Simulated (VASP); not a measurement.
# B3As5 (P4/mmm) in VASP: notebook, part 2 of 2

VASP 6.6.1. The steps go on from the part before.

**3. Single point, PBE**

This run uses another cell than the first one, of 22.45 Å³/atom.

Contents of INCAR:

```
  PREC = Accurate
  ENCUT = 500
  EDIFF = 1E-6
  ISMEAR = 0
  SIGMA = 0.2
  LREAL = False
  LASPH = True
  NELM = 120
  ALGO = Normal
  ISIF = 2
  LWAVE = False
  LCHARG = False
  GGA = PE
  NBANDS = 27
  GGA_COMPAT = False
```

Contents of KPOINTS:

```
regular mesh
0
Gamma
  3 3 4
```

Contents of POSCAR:

```
B3As5
1.0
    7.5564299061      0.0000000000      0.0000000000
    0.0000000000      7.5564299061      0.0000000000
    0.0000000000      0.0000000000      3.1458482860
B As
3 5
Direct
    0.0000000000      0.5000000000      0.5000000000
    0.5000000000      0.0000000000      0.5000000000
    0.5000000000      0.5000000000      0.0000000000
    0.6841619612      0.0000000000      0.0000000000
    0.3158380388      0.0000000000      0.0000000000
    0.0000000000      0.6841619612      0.0000000000
    0.0000000000      0.3158380388      0.0000000000
    0.0000000000      0.0000000000      0.5000000000
```

Potentials or basis: VASP PAW PBE potentials, release 64 (B, As).

Command:

```sh
cat potpaw_PBE.64/B/POTCAR potpaw_PBE.64/As/POTCAR > POTCAR
mpirun -np 1 vasp_std > vasp.out
```

OUTCAR:

```text
PREC = Accurate
   ENCUT = 500
   EDIFF = 1E-6
   ISMEAR = 0
   LREAL = False
   LASPH = True
   NELM = 120
   ISIF = 2
   GGA = PE

 ion  position               nearest neighbor table
   1  0.000  0.500  0.500-   6 2.10   7 2.10   6 2.10   7 2.10
   2  0.500  0.000  0.500-   4 2.10   5 2.10   4 2.10   5 2.10
   3  0.500  0.500  0.000-
   4  0.684  0.000  0.000-   2 2.10   2 2.10   5 2.78   8 2.86   8 2.86
   5  0.316  0.000  0.000-   2 2.10   2 2.10   4 2.78   8 2.86   8 2.86
   6  0.000  0.684  0.000-   1 2.10   1 2.10   7 2.78   8 2.86   8 2.86
   7  0.000  0.316  0.000-   1 2.10   1 2.10   6 2.78   8 2.86   8 2.86
   8  0.000  0.000  0.500-   4 2.86   5 2.86   6 2.86   7 2.86   4 2.86   5 2.86   6 2.86   7 2.86

  LATTYP: Found a simple tetragonal cell.
 ALAT       =     7.5564299061
 C/A-ratio  =     0.4163140961

  Lattice vectors:

 A1 = (   7.5564299061,   0.0000000000,   0.0000000000)
 A2 = (   0.0000000000,   7.5564299061,   0.0000000000)
 A3 = (   0.0000000000,   0.0000000000,   3.1458482860)

Analysis of symmetry for initial positions (statically):
=====================================================================
 Subroutine PRICEL returns:
 Original cell was already a primitive cell.

 Routine SETGRP: Setting up the symmetry group for a
 simple tetragonal supercell.

 Subroutine GETGRP returns: Found 16 space group operations
 (whereof 16 operations were pure point group operations)
 out of a pool of 16 trial point group operations.

The static configuration has the point symmetry D_4h.

Analysis of symmetry for dynamics (positions and initial velocities):
=====================================================================
 Subroutine PRICEL returns:
 Original cell was already a primitive cell.

 Routine SETGRP: Setting up the symmetry group for a
 simple tetragonal supercell.

 Subroutine GETGRP returns: Found 16 space group operations
 (whereof 16 operations were pure point group operations)
 out of a pool of 16 trial point group operations.

The dynamic configuration has the point symmetry D_4h.

 Subroutine INISYM returns: Found 16 space group operations
 (whereof 16 operations are pure point group operations),
 and found     1 'primitive' translations

----------------------------------------------------------------------------------------

                                     Primitive cell

  volume of cell :     179.6268

  direct lattice vectors                    reciprocal lattice vectors
     7.556429906  0.000000000  0.000000000     0.132337627  0.000000000  0.000000000
     0.000000000  7.556429906  0.000000000     0.000000000  0.132337627  0.000000000
     0.000000000  0.000000000  3.145848286     0.000000000  0.000000000  0.317879284

  length of vectors
     7.556429906  7.556429906  3.145848286     0.132337627  0.132337627  0.317879284

  position of ions in fractional coordinates (direct lattice)
     0.000000000  0.500000000  0.500000000
     0.500000000  0.000000000  0.500000000
     0.500000000  0.500000000  0.000000000
[... 34 lines left out ...]

  Shift w.r.t. Gamma in fractional coordinates (k-lattice)
     0.000000000  0.000000000  0.000000000

 Subroutine IBZKPT returns following result:
 ===========================================

 Found      9 irreducible k-points:

 Following reciprocal coordinates:
            Coordinates               Weight
  0.000000  0.000000  0.000000      1.000000
  0.333333  0.000000  0.000000      4.000000
  0.333333  0.333333  0.000000      4.000000
  0.000000  0.000000  0.250000      2.000000
  0.333333  0.000000  0.250000      8.000000
  0.333333  0.333333  0.250000      8.000000
  0.000000  0.000000  0.500000      1.000000
  0.333333  0.000000  0.500000      4.000000
  0.333333  0.333333  0.500000      4.000000
   k-points           NKPTS =      9   k-points in BZ     NKDIM =      9   number of bands    NBANDS=     27
   number of dos      NEDOS =    301   number of ions     NIONS =      8
   total plane-waves  NPLWV =  75264
   dimension x,y,z NGX =    56 NGY =   56 NGZ =   24
   dimension x,y,z NGXF=   112 NGYF=  112 NGZF=   48
   ions per type =               3   5
   NGX,Y,Z   is equivalent  to a cutoff of  12.32, 12.32, 12.68 a.u.
   NGXF,Y,Z  is equivalent  to a cutoff of  24.64, 24.64, 25.37 a.u.
 SYSTEM =  unknown system
   PREC   = accura    normal or accurate (medium, high low for compatibility)
   ISTART =      0    job   : 0-new  1-cont  2-samecut
   ICHARG =      2    charge: 1-file 2-atom 10-const
   ISPIN  =      1    spin polarized calculation?
   LNONCOLLINEAR =      F non collinear calculations
   LSORBIT =      F    spin-orbit coupling
   LASPH  =      T    aspherical Exc in radial PAW
   ENCUT  =  500.0 eV  36.75 Ry    6.06 a.u.  13.78 13.78  5.74*2*pi/ulx,y,z
   NELM   =    120;   NELMIN=  2; NELMDL= -5     # of ELM steps
   EDIFF  = 0.1E-05   stopping-criterion for ELM
   LREAL  =      F    real-space projection
[... 7 lines left out ...]
   TEBEG  =    0.0;   TEEND  =   0.0 temperature during run
   PSTRESS=    0.0 pullay stress
   NELECT =      34.0000    total number of electrons
   NUPDOWN=      -1.0000    fix difference up-down
   EMIN   =  10.00;   EMAX   =-10.00  energy-range for DOS
   EFERMI =   0.00;   METHOD = LEGACY
   ISMEAR =     0;   SIGMA  =   0.20  broadening in eV -4-tet -1-fermi 0-gaus
   EFERMI_NEDOS =   21; number of points for ismear=-14 and -15
   IALGO  =     38    algorithm
   IMIX   =      4    mixing-type and parameters
     AMIX     =   0.40;   BMIX     =  1.00
     AMIX_MAG =   1.60;   BMIX_MAG =  1.00
  volume/ion in A,a.u.               =      22.45       151.52
  Fermi-wavevector in a.u.,A,eV,Ry     =   0.939963  1.776273 12.021162  0.883531
  Thomas-Fermi vector in A             =   2.067327
   LORBIT       =      0    0 simple, 1 ext, 2 COOP (PROOUT), +10 PAW based schemes
   GGA     = PE    functional components
   LHFCALC =     F    Hartree Fock is set to
   AEXX    =    0.0000 exact exchange contribution
   IVDW    =     0    specifies the selected vdW correction
   LEPSILON=     F    determine dielectric tensor
   LRPA    =     F    only Hartree local field effects (RPA)
 non-spin polarized calculation
 Gauss-broadening in eV      SIGMA  =   0.20
  energy-cutoff  :      500.00
  volume of cell :      179.63
 maximum number of plane-waves:      4578
 NGX is ok and might be reduce to    56

 number of electron      33.9999999 magnetization

 Free energy of the ion-electron system (eV)
  ---------------------------------------------------
  ext. energy  EPLUGINS =         0.00000000
  ---------------------------------------------------
  free energy    TOTEN  =       -33.26746850 eV

  energy without entropy =      -33.19674197  energy(sigma->0) =      -33.23210524

 E-fermi :   2.5948     XC(G=0):  -8.7034

 val. band max:        2.5310077626   @ k =   0.3333   0.3333   0.2500
 cond. band min:       2.6458506304   @ k =   0.3333   0.0000   0.0000
 fundamental gap:      0.1148428678
 Fermi energy:         2.5947501066

 k-point     1 :       0.0000    0.0000    0.0000
  band No.  band energies     occupation
      1     -11.7115      2.00000
      2     -10.8166      2.00000
      3      -8.7493      2.00000
      4      -8.7072      2.00000
      5      -8.7072      2.00000
      6      -3.4460      2.00000
[... 259 lines left out ...]
     26       6.6160      0.00000
     27       7.3227      0.00000

------------------------ aborting loop because EDIFF is reached ----------------------------------------

  FORCE on cell =-STRESS in cart. coord.  units (eV):
  Direction    XX          YY          ZZ          XY          YZ          ZX
  --------------------------------------------------------------------------------------
  -------------------------------------------------------------------------------------
  Total        0.3060534      0.3060534      0.4728401      0.0000000      0.0000000      0.0000000
  in kB        2.7298367      2.7298367      4.2174875      0.0000000      0.0000000      0.0000000
  external PRESSURE =       3.2257203 kB  Pullay stress =       0.0000000 kB

 VOLUME and BASIS-vectors are now :
 -----------------------------------------------------------------------------
  energy-cutoff  :      500.00
  volume of cell :      179.63
      direct lattice vectors                 reciprocal lattice vectors
     7.556429906  0.000000000  0.000000000     0.132337627  0.000000000  0.000000000
     0.000000000  7.556429906  0.000000000     0.000000000  0.132337627  0.000000000
     0.000000000  0.000000000  3.145848286     0.000000000  0.000000000  0.317879284

 POSITION                                       TOTAL-FORCE (eV/Angst)
 -----------------------------------------------------------------------------------
      0.00000      3.77821      1.57292         0.000000      0.000000      0.000000
      3.77821      0.00000      1.57292         0.000000      0.000000      0.000000
      3.77821      3.77821      0.00000         0.000000      0.000000      0.000000
      5.16982      0.00000      0.00000        -0.004775      0.000000      0.000000
      2.38661      0.00000      0.00000         0.004775      0.000000      0.000000
      0.00000      5.16982      0.00000         0.000000     -0.004775      0.000000
      0.00000      2.38661      0.00000         0.000000      0.004775     -0.000000
      0.00000      0.00000      1.57292         0.000000      0.000000      0.000000
 -----------------------------------------------------------------------------------
    total drift:                                0.000000      0.000000      0.000000

  FREE ENERGIE OF THE ION-ELECTRON SYSTEM (eV)
  ---------------------------------------------------
  free  energy   TOTEN  =       -33.2674685024 eV

  energy  without entropy=      -33.1967419712  energy(sigma->0) =      -33.23210524
```

Run time: 54 s. Hardware: 1 thread of Intel Xeon 8481C, shared host; peak memory 0.26 GiB.

Results:

```yaml
Free_energy: -33.2675 eV
Pressure: 0.3 GPa
Largest_force: 0.005 eV/Å
Band_gap_on_the_k_mesh: zero (bands 17 and 18 overlap by 0.86 eV)
```

Forces on the atoms (eV/Å):
```
B    0.000  0.000  0.000
B    0.000  0.000  0.000
B    0.000  0.000  0.000
As  -0.005  0.000  0.000
As   0.005  0.000  0.000
As   0.000 -0.005  0.000
As   0.000  0.005  0.000
As   0.000  0.000  0.000
```

Stress tensor (GPa, compression positive):
```
0.27 0.00 0.00
0.00 0.27 0.00
0.00 0.00 0.42
```

Caveat: the k points lie up to 0.50 Å⁻¹ apart, too coarse for converged energies and pressures of a metal.

The gap in the log of VASP goes by the Fermi energy; the results here count the filled bands.